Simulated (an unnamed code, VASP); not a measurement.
**LiRu2 in VASP and in the unnamed code**

```
Li Ru
1.0
     3.36664    0.00000    0.00000
    -1.68332    2.91559    0.00000
     0.00000    0.00000    3.63507
Li Ru
1 2
Direct
  0.00000 0.00000 0.00000
  0.33333 0.66667 0.50000
  0.66667 0.33333 0.50000
```

Alike in both runs: task relaxation of cell and atoms; functional PBE; k mesh 6 × 6 × 6; occupations gaussian, width 0.1 eV; no spin polarisation.

|  | VASP | unnamed code |
| --- | --- | --- |
| version | VASP 6.6.1 | unnamed code |
| potentials or method | VASP PAW PBE potentials, release 64 (Li_sv, Ru_pv), cutoff 600 eV | scalar-relativistic, plane waves, PAW |
| valence electrons in the cell | 31 | 35 |

|  | VASP | unnamed code | unnamed code less VASP |
| --- | --- | --- | --- |
| gap on the k mesh at the Fermi level, each at its own relaxed structure (eV) | none | none | - |
| relaxed volume (Å³/atom) | 13.73 | 13.85 | +0.117 |
| relaxed length of the cell vector where the two differ most in proportion (Å) | 4.299 | 4.324 | +0.0244 |

A gap of «none» marks a metal or a gap that the smearing closes. VASP's potentials hold 31 valence electrons a cell and the unnamed code's 35, so a difference there can come from the potentials and not from the codes.

Noted on VASP's run: the cutoff is under 1.25 times that of the potentials, so the pressure is a little rough; the volume moved by over 15 %.

Cost of the runs:

- unnamed code: 14 s of wall time on 1 thread of an Intel Xeon 6975P-C (Granite Rapids), started by `dft run input.yaml --threads 1 --pin off --max-ram 2560MiB --backend cpu --events-out ev --progress --plain --runs-dir out`.

Each run was timed once on a shared host, so it is rough. The unnamed code's time covers its whole relaxation, of 17 steps. The unnamed code was a development build. These times show the scale of the cost.
